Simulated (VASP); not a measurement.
A run of VASP 6.6.1 is set up as follows.

INCAR

```
SYSTEM = SnO2
  PREC = Accurate
  ENCUT = 520
  EDIFF = 1E-7
  ISMEAR = 0
  SIGMA = 0.05
  LREAL = .False.
  LASPH = .True.
  NELM = 100
  ALGO = Normal
  ISIF = 2
  LWAVE = .False.
  LCHARG = .False.
  NBANDS = 35
```

File KPOINTS:

```
Automatic mesh
0
Gamma
  6 6 8
  0 0 0
```

File POSCAR:

```
SnO2
1.0
    4.7212714757     -0.2360635738      0.0000000000
   -0.2362123243      4.7242464866      0.0000000000
    0.0000000000      0.0000000000      3.1900194031
Sn O
2 4
Direct
    0.5000000000      0.5000000000      0.5000000000
    0.0000000000      0.0000000000      0.0000000000
    0.3055669669      0.3065721211      0.0000000000
    0.8055669669      0.1934278789      0.5000000000
    0.1944330331      0.8065721211      0.5000000000
    0.6944330331      0.6934278789      0.0000000000
```

Potentials or basis: VASP PAW LDA potentials, release 64 (Sn_d, O).

The run is started by

```console
$ cat potpaw_LDA.64/Sn_d/POTCAR potpaw_LDA.64/O/POTCAR > POTCAR
$ mpirun -np 1 vasp_std > vasp.out
```

Q: Estimate the largest force.

A: 0.598 eV/Å.

Q: What does it give for the pressure?

A: 3.8 GPa.

Q: Predict the band gap on the k mesh.

A: 1.19 eV.

Forces on the atoms (eV/Å):
```
Sn   0.000  0.000  0.000
Sn   0.000  0.000  0.000
O    0.421  0.425  0.000
O   -0.123  0.129  0.000
O    0.123 -0.129  0.000
O   -0.421 -0.425  0.000
```

Caveat: the cell differs from its parent crystal (strain -0.1000 x Voigt [0, 0, 0, 0, 0, 1]); the cell stands under pressure; spin-orbit coupling is left out, which moves the levels of the heavy elements.

The LDA single point behind this (6 atoms in its input) needed 2.2 min of wall time on one MPI rank of Intel Xeon Platinum 8488C (Sapphire Rapids). The host was shared, so the time is rough.
